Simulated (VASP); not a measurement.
Write the native input for VASP 6.6.1 that does the following.

* Task: single point
* Functional: PBE
* Dispersion: D3(BJ)
* Potentials or basis: VASP PAW PBE potentials, release 64 (Sn_d, Se)
* Cutoff: 500 eV
* k mesh: 8 × 8 × 3
* Occupations: gaussian, width 0.05 eV
* Spin: no spin polarisation
* Dipole correction: no
* Further INCAR settings: ALGO = Normal; EDIFF = 1e-06; NBANDS = 35

The structure of SnSe2 lies in POSCAR:

```
SnSe2
1.0
   -3.8109987816      0.0000000000      0.0000000000
   -1.9054993908     -3.3004217586      0.0000000000
    0.0000000000      0.0000000000     12.1240000000
Sn Se
2 4
Direct
    0.0000000000      0.0000000000      0.7592791158
    0.0000000000      0.0000000000      0.2530930386
    0.3333333333      0.3333333333      0.8858256351
    0.3333333333      0.3333333333      0.3796395579
    0.6666666667      0.6666666667      0.1265465193
    0.6666666667      0.6666666667      0.6327325965
```

The input as run:

INCAR

```
ALGO = Normal ; EDIFF = 1E-6
ENCUT = 500 ; GGA = PE
GGA_COMPAT = False ; ISIF = 2
ISMEAR = 0 ; IVDW = 12
LASPH = True ; LCHARG = False
LREAL = False ; LWAVE = False
NBANDS = 35 ; NELM = 120
PREC = Accurate ; SIGMA = 0.05
```

KPOINTS

```
k-points
0
Gamma
  8 8 3
```

Potentials or basis: VASP PAW PBE potentials, release 64 (Sn_d, Se).

The run is started by

```sh
$ cat potpaw_PBE.64/Sn_d/POTCAR potpaw_PBE.64/Se/POTCAR > POTCAR
$ mpirun -np 1 vasp_std > vasp.out
```

Results of the run:

| Item | Value |
| --- | --- |
| Pressure | 3.2 GPa |
| Largest force | 0.742 eV/Å |
| Band gap on the k mesh | 0.68 eV |
| Dispersion energy per atom | -0.366 eV |

Caveat: the cell stands under pressure; semilocal functionals underestimate gaps, and a narrow one can read as zero; spin-orbit coupling is left out, which moves the levels of the heavy elements.

Run time: 100 s on 1 thread of Intel Xeon 8481C (shared host), peak memory 0.31 GiB.
